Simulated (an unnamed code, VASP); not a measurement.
**Two plane-wave programs on CdF2**

```
CELL_PARAMETERS angstrom
3.16559 0.00000 0.00000
-1.58280 2.74148 0.00000
0.00000 0.00000 5.06495
ATOMIC_POSITIONS crystal
Cd 0.00000 0.00000 0.00000
F 0.33333 0.66667 0.25000
F 0.66667 0.33333 0.75000
```

Alike in both runs: task relaxation of cell and atoms; functional PBE; k mesh 13 × 13 × 7; occupations fermi-dirac, width 0.05 eV; no spin polarisation.

|  | VASP | unnamed code |
| --- | --- | --- |
| version | VASP 6.6.1 | unnamed code |
| potentials or method | VASP PAW PBE potentials, release 64 (Cd, F) | PAW with the unnamed code's default frozen-core files, scalar-relativistic |
| plane-wave cutoff (eV) | 600 | 420 |
| valence electrons in the cell | 26 | 34 |

The unnamed code gave:

| Property | Result |
| --- | --- |
| relaxed volume (Å³/atom) | 18.10 |
| relaxed length of the cell vector where the two differ most in proportion (Å) | 4.966 |

**Question.** Which values does VASP return?

**Answer.** Relaxed volume (Å³/atom): 17.05; relaxed length of the cell vector where the two differ most in proportion (Å): 4.668.

One of these differences is far larger than is usual between the two programs; its cause wasn't traced. VASP's potentials hold 26 valence electrons a cell and the unnamed code's 34, so a difference there can come from the potentials and not from the codes.

Noted on VASP's run: the volume moved by over 15 %.
